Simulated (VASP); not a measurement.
A run of VASP 6.6.1:

INCAR

```
SYSTEM = ScGe2
PREC = Accurate
ENCUT = 500
EDIFF = 1E-6
ISMEAR = -1
SIGMA = 0.1
LREAL = .False.
LASPH = .True.
NELM = 120
ALGO = Normal
ISIF = 2
LWAVE = .False.
LCHARG = .True.
GGA = CA
LELF = .True.
LVHAR = .True.
NBANDS = 48
GGA_COMPAT = .False.
```

The input KPOINTS:

```
Automatic mesh
0
Gamma
  6 6 5
  0 0 0
```

Contents of POSCAR:

```
ScGe2
1.0
    3.6454224526      0.0000000000      0.0000000000
    1.8227112263     -6.7454954395      0.0000000000
    0.0000000000      0.0000000000     -3.6077991268
Sc Ge
2 4
Direct
    0.0991513153      0.8016973694      0.7500000000
    0.9008486847      0.1983026306      0.2500000000
    0.7492435663      0.5015128674      0.7500000000
    0.2507564337      0.4984871326      0.2500000000
    0.4371502918      0.1256994165      0.7500000000
    0.5628497082      0.8743005835      0.2500000000
```

Potentials or basis: VASP PAW LDA potentials, release 64 (Sc_sv, Ge_d).

Run with:

```console
$ cat potpaw_LDA.64/Sc_sv/POTCAR potpaw_LDA.64/Ge_d/POTCAR > POTCAR
$ mpirun -np 1 vasp_std > vasp.out
```

Hardware: 1 thread of Intel Xeon 8481C, on a shared host.

**Question.** How long does it take, and how much memory?

**Answer.** Wall time 3.2 min on 1 thread of Intel Xeon 8481C, on a shared host, peak memory 0.24 GiB. Counts: scf iterations 14, k points 39.
